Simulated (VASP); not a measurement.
# WS2 in VASP: single point with PBEsol+D4

Aim: the single point of WS2 with PBEsol+D4.

Everything below comes from runs of VASP 6.6.1. Logs are shortened: lines on timing, memory, paths and dates and some standing lists are left out, and cuts for length are marked.

**1. The cell of the first run**

The cell holds a slab with vacuum, 9 atoms: a = 5.423 Å, b = 5.423 Å, c = 24.462 Å, α = 90.00°, β = 90.00°, γ = 120.00°.

**2. Single point, PBEsol+D4**

File INCAR:

```
SYSTEM = WS2
  PREC = Accurate
  ENCUT = 400
  EDIFF = 1E-6
  ISMEAR = 0
  SIGMA = 0.04
  LREAL = .FALSE.
  LASPH = .TRUE.
  NELM = 120
  ALGO = Normal
  ISIF = 2
  LWAVE = .FALSE.
  LCHARG = .FALSE.
  LDIPOL = .TRUE.
  IDIPOL = 3
  DIPOL = 0.5 0.5 0.626
  GGA = PS
  IVDW = 13
  NBANDS = 49
  GGA_COMPAT = .FALSE.
  NELMDL = -8
```

File KPOINTS:

```
regular mesh
0
G
  9 9 1
  0 0 0
```

File POSCAR:

```
WS2
1.0
    0.0000000285      5.4225970873      0.0000000000
   -4.6961068464     -2.7112985190      0.0000000000
    0.0000000000      0.0000000000     24.4619827856
S W
6 3
Direct
    0.9944128703      0.1666888789      0.5610210217
    0.6722760086      0.5055871297      0.5610210217
    0.3333111211      0.8277239914      0.5610210217
    0.9989288276      0.1667732352      0.6905389539
    0.6678444076      0.5010711724      0.6905389539
    0.3332267648      0.8321555924      0.6905389539
    0.3334358251      0.4990007637      0.6264726574
    1.0009992363      0.8344350614      0.6264726574
    0.6655649386      0.1665641749      0.6264726574
```

Potentials or basis: VASP PAW PBE potentials, release 64 (S, W_sv).

Run with:

```
$ cat potpaw_PBE.64/S/POTCAR potpaw_PBE.64/W_sv/POTCAR > POTCAR
$ mpirun -np 1 vasp_std > vasp.out
```

OUTCAR:

```text
SYSTEM = WS2
   PREC = Accurate
   ENCUT = 400
   EDIFF = 1E-6
   ISMEAR = 0
   LREAL = .FALSE.
   LASPH = .TRUE.
   NELM = 120
   ISIF = 2
   GGA = PS
   IVDW = 13
   NELMDL = -8

 ion  position               nearest neighbor table
   1  0.994  0.167  0.561-   9 2.40   8 2.42   7 2.42
   2  0.672  0.506  0.561-   8 2.40   7 2.42   9 2.42
   3  0.333  0.828  0.561-   7 2.40   9 2.42   8 2.42
   4  0.999  0.167  0.691-   9 2.39   7 2.39   8 2.39
   5  0.668  0.501  0.691-   8 2.39   9 2.39   7 2.39
   6  0.333  0.832  0.691-   7 2.39   8 2.39   9 2.39
   7  0.333  0.499  0.626-   6 2.39   4 2.39   5 2.39   3 2.40   2 2.42   1 2.42   9 3.12   8 3.12
                             8 3.13   9 3.13   9 3.14   8 3.14
   8  0.001  0.834  0.626-   5 2.39   6 2.39   4 2.39   2 2.40   1 2.42   3 2.42   9 3.12   7 3.12
                             7 3.13   9 3.13   7 3.14   9 3.14
   9  0.666  0.167  0.626-   4 2.39   5 2.39   6 2.39   1 2.40   3 2.42   2 2.42   8 3.12   7 3.12
                             8 3.13   7 3.13   7 3.14   8 3.14

  LATTYP: Found a hexagonal cell.
 ALAT       =     5.4225970873
 C/A-ratio  =     4.5111193754

  Lattice vectors:

 A1 = (   0.0000000285,   5.4225970873,   0.0000000000)
 A2 = (  -4.6961068464,  -2.7112985190,   0.0000000000)
 A3 = (   0.0000000000,   0.0000000000,  24.4619827856)

Analysis of symmetry for initial positions (statically):
=====================================================================
 Subroutine PRICEL returns:
 Original cell was already a primitive cell.

 Routine SETGRP: Setting up the symmetry group for a
 hexagonal supercell.

 Subroutine GETGRP returns: Found  3 space group operations
 (whereof  1 operations were pure point group operations)
 out of a pool of 24 trial point group operations.

The static configuration has the point symmetry C_1 .
 The point group associated with its full space group is C_3 .

Analysis of symmetry for dynamics (positions and initial velocities):
=====================================================================
 Subroutine PRICEL returns:
 Original cell was already a primitive cell.

 Routine SETGRP: Setting up the symmetry group for a
 hexagonal supercell.

 Subroutine GETGRP returns: Found  3 space group operations
 (whereof  1 operations were pure point group operations)
 out of a pool of 24 trial point group operations.

The dynamic configuration has the point symmetry C_1 .
 The point group associated with its full space group is C_3 .

 Subroutine INISYM returns: Found  3 space group operations
 (whereof  1 operations are pure point group operations),
 and found     1 'primitive' translations

----------------------------------------------------------------------------------------

                                     Primitive cell

  volume of cell :     622.9267

  direct lattice vectors                    reciprocal lattice vectors
     0.000000029  5.422597087  0.000000000    -0.106471171  0.184413481  0.000000000
    -4.696106846 -2.711298519  0.000000000    -0.212942345  0.000000001  0.000000000
     0.000000000  0.000000000 24.461982786     0.000000000  0.000000000  0.040879761

  length of vectors
     5.422597087  5.422597087 24.461982786     0.212942345  0.212942345  0.040879761

  position of ions in fractional coordinates (direct lattice)
     0.994412870  0.166688879  0.561021022
     0.672276009  0.505587130  0.561021022
     0.333311121  0.827723991  0.561021022
     0.998928828  0.166773235  0.690538954
     0.667844408  0.501071172  0.690538954
     0.333226765  0.832155592  0.690538954
     0.333435825  0.499000764  0.626472657
     0.000999236  0.834435061  0.626472657
     0.665564939  0.166564175  0.626472657

  ion indices of the primitive-cell ions
   primitive index   ion index
                 1           1
                 2           2
                 3           3
                 4           4
                 5           5
                 6           6
                 7           7
                 8           8
                 9           9

----------------------------------------------------------------------------------------

 KPOINTS: regular mesh

Automatic generation of k-mesh.
 Grid dimensions read from file:
 generate k-points for:    9    9    1

 Generating k-lattice:

  Cartesian coordinates                     Fractional coordinates (reciprocal lattice)
    -0.011830130  0.020490387  0.000000000     0.111111111  0.000000000  0.000000000
    -0.023660261  0.000000000  0.000000000    -0.000000000  0.111111111  0.000000000
     0.000000000  0.000000000  0.040879761     0.000000000  0.000000000  1.000000000

  Length of vectors
     0.023660261  0.023660261  0.040879761

  Shift w.r.t. Gamma in fractional coordinates (k-lattice)
     0.000000000  0.000000000  0.000000000

 Subroutine IBZKPT returns following result:
 ===========================================

 Found     15 irreducible k-points:

 Following reciprocal coordinates:
            Coordinates               Weight
  0.000000  0.000000  0.000000      1.000000
  0.111111  0.000000  0.000000      6.000000
  0.222222  0.000000  0.000000      6.000000
  0.333333  0.000000  0.000000      6.000000
  0.444444  0.000000  0.000000      6.000000
  0.111111  0.111111  0.000000      6.000000
  0.222222  0.111111  0.000000      6.000000
 -0.222222  0.333333  0.000000      6.000000
  0.333333  0.111111  0.000000      6.000000
 -0.333333  0.444444  0.000000      6.000000
  0.444444  0.111111  0.000000      6.000000
  0.222222  0.222222  0.000000      6.000000
  0.333333  0.222222  0.000000      6.000000
 -0.333333 -0.444444  0.000000      6.000000
  0.333333  0.333333  0.000000      2.000000
   k-points           NKPTS =     15   k-points in BZ     NKDIM =     15   number of bands    NBANDS=     49
   number of dos      NEDOS =    301   number of ions     NIONS =      9
   total plane-waves  NPLWV = 207360
   dimension x,y,z NGX =    36 NGY =   36 NGZ =  160
   dimension x,y,z NGXF=    72 NGYF=   72 NGZF=  320
   ions per type =               6   3
   NGX,Y,Z   is equivalent  to a cutoff of  11.04, 11.04, 10.87 a.u.
   NGXF,Y,Z  is equivalent  to a cutoff of  22.07, 22.07, 21.75 a.u.
 SYSTEM =  WS2
   PREC   = accura    normal or accurate (medium, high low for compatibility)
   ISTART =      0    job   : 0-new  1-cont  2-samecut
   ICHARG =      2    charge: 1-file 2-atom 10-const
   ISPIN  =      1    spin polarized calculation?
   LNONCOLLINEAR =      F non collinear calculations
   LSORBIT =      F    spin-orbit coupling
   LASPH  =      T    aspherical Exc in radial PAW
   ENCUT  =  400.0 eV  29.40 Ry    5.42 a.u.   8.84  8.84 39.89*2*pi/ulx,y,z
   NELM   =    120;   NELMIN=  2; NELMDL= -8     # of ELM steps
   EDIFF  = 0.1E-05   stopping-criterion for ELM
   LREAL  =      F    real-space projection
   EDIFFG = 0.1E-04   stopping-criterion for IOM
   NSW    =      0    number of steps for IOM
   IBRION =     -1    ionic relax: 0-MD 1-quasi-New 2-CG
   NFREE  =      0    steps in history (QN), initial steepest desc. (CG)
   ISIF   =      2    stress and relaxation
   ISYM   =      2    0-nonsym 1-usesym 2-fastsym
   POTIM  = 0.5000    time-step for ionic-motion
   TEBEG  =    0.0;   TEEND  =   0.0 temperature during run
   PSTRESS=    0.0 pullay stress
   NELECT =      78.0000    total number of electrons
   NUPDOWN=      -1.0000    fix difference up-down
   EMIN   =  10.00;   EMAX   =-10.00  energy-range for DOS
   EFERMI =   0.00;   METHOD = LEGACY
   ISMEAR =     0;   SIGMA  =   0.04  broadening in eV -4-tet -1-fermi 0-gaus
   EFERMI_NEDOS =   21; number of points for ismear=-14 and -15
   IALGO  =     38    algorithm
   IMIX   =      4    mixing-type and parameters
     AMIX     =   0.40;   BMIX     =  1.00
     AMIX_MAG =   1.60;   BMIX_MAG =  1.00
  volume/ion in A,a.u.               =      69.21       467.08
  Fermi-wavevector in a.u.,A,eV,Ry     =   0.819019  1.547722  9.126684  0.670792
  Thomas-Fermi vector in A             =   1.929749
   LORBIT       =      0    0 simple, 1 ext, 2 COOP (PROOUT), +10 PAW based schemes
   GGA     = PS    functional components
   LHFCALC =     F    Hartree Fock is set to
   AEXX    =    0.0000 exact exchange contribution
   IVDW    =    13    specifies the selected vdW correction
   LEPSILON=     F    determine dielectric tensor
   LRPA    =     F    only Hartree local field effects (RPA)
 non-spin polarized calculation
 Gauss-broadening in eV      SIGMA  =   0.04
  energy-cutoff  :      400.00
  volume of cell :      622.93
 maximum number of plane-waves:     11340
   NGX = 17   NGY = 17   NGZ = 79

 dipolmoment           0.000000      0.000000     -0.000127 electrons x Angstroem

 number of electron      78.0000021 magnetization

 dipolmoment           0.000000      0.000000      0.002600 electrons x Angstroem

 Free energy of the ion-electron system (eV)
  ---------------------------------------------------
  ext. energy  EPLUGINS =         0.00000000
  ---------------------------------------------------
  free energy    TOTEN  =       -75.69770962 eV

  energy without entropy =      -75.69770962  energy(sigma->0) =      -75.69770962

 E-fermi :  -2.2051     XC(G=0):  -3.2265

 val. band max:       -2.4597906069   @ k =   0.0000   0.0000   0.0000
 cond. band min:      -0.5489769698   @ k =   0.4444   0.0000   0.0000
 fundamental gap:      1.9108136372
 Fermi energy:        -2.2051394011

 k-point     1 :       0.0000    0.0000    0.0000
  band No.  band energies     occupation
      1     -76.3947      2.00000
      2     -76.3706      2.00000
      3     -76.3706      2.00000
      4     -40.7578      2.00000
      5     -40.7578      2.00000
      6     -40.7218      2.00000
[... 41 lines left out ...]
     48       1.6434      0.00000
     49       1.6434      0.00000
[... 726 lines left out ...]
     48       1.2601      0.00000
     49       2.0816      0.00000

------------------------ aborting loop because EDIFF is reached ----------------------------------------

 vacuum level on the upper side and lower side of the slab       (xc-potential included)        -0.000        -0.018

  DFT-D4 for vdW energy calculation

  Edisp (eV):   -1.57295

  FORCE on cell =-STRESS in cart. coord.  units (eV):
  Direction    XX          YY          ZZ          XY          YZ          ZX
  --------------------------------------------------------------------------------------
  -------------------------------------------------------------------------------------
  Total      -0.80348    -0.80348    -2.48087    -0.00000     0.00000    -0.00000
  in kB      -2.06657    -2.06657    -6.38084    -0.00000     0.00000    -0.00000
  external pressure =       -3.50 kB  Pullay stress =        0.00 kB

 VOLUME and BASIS-vectors are now :
 -----------------------------------------------------------------------------
  energy-cutoff  :      400.00
  volume of cell :      622.93
      direct lattice vectors                 reciprocal lattice vectors
     0.000000029  5.422597087  0.000000000    -0.106471171  0.184413481  0.000000000
    -4.696106846 -2.711298519  0.000000000    -0.212942345  0.000000001  0.000000000
     0.000000000  0.000000000 24.461982786     0.000000000  0.000000000  0.040879761

 POSITION                                       TOTAL-FORCE (eV/Angst)
 -----------------------------------------------------------------------------------
     -0.78279      4.94036     13.72369        -0.002066      0.364741      0.525991
     -2.37429      2.27468     13.72369         0.316908     -0.180581      0.525991
     -3.88708     -0.43679     13.72369        -0.314842     -0.184160      0.525991
     -0.78318      4.96462     16.89195         0.003456      0.024294      0.025814
     -2.35308      2.26290     16.89195         0.019311     -0.015140      0.025814
     -3.90789     -0.44927     16.89195        -0.022767     -0.009154      0.025814
     -2.34336      0.45515     15.32476         0.060499      0.020984     -0.551804
     -3.91860     -2.25698     15.32476        -0.048422      0.041901     -0.551804
     -0.78220      3.15749     15.32476        -0.012077     -0.062885     -0.551804
 -----------------------------------------------------------------------------------
    total drift:                                0.000002     -0.000001      0.000425

  FREE ENERGIE OF THE ION-ELECTRON SYSTEM (eV)
  ---------------------------------------------------
  free  energy   TOTEN  =       -77.2706556356 eV

  energy  without entropy=      -77.2706556356  energy(sigma->0) =      -77.27065564

 vacuum level on the upper side and lower side of the slab         3.181         3.163
```

It took 9.3 min on 1 thread of Intel Xeon Platinum 8375C at 2.90GHz (Ice Lake), shared host; peak memory 0.58 GiB.

What came out:

* Free energy: -77.2707 eV
* Largest force: 0.640 eV/Å
* Band gap on the k mesh: 1.91 eV
* Dispersion energy per atom: -0.175 eV

Forces in eV/Å, atoms in the order of the input:
```
S   -0.002  0.365  0.526
S    0.317 -0.181  0.526
S   -0.315 -0.184  0.526
S    0.003  0.024  0.026
S    0.019 -0.015  0.026
S   -0.023 -0.009  0.026
W    0.060  0.021 -0.552
W   -0.048  0.042 -0.552
W   -0.012 -0.063 -0.552
```

Levels at points of the mesh, in eV from the valence-band top:
| k point | band 37 | band 38 | band 39 | band 40 | band 41 | band 42 |
| --- | --- | --- | --- | --- | --- | --- |
| (0.00, 0.00, 0.00) | -0.27 | -0.05 | 0.00 | 2.02 | 2.02 | 2.97 |

Caveat: the PAW data sets were made with another functional, which shifts forces and pressure a little; spin-orbit coupling is left out, which moves the levels of the heavy elements.
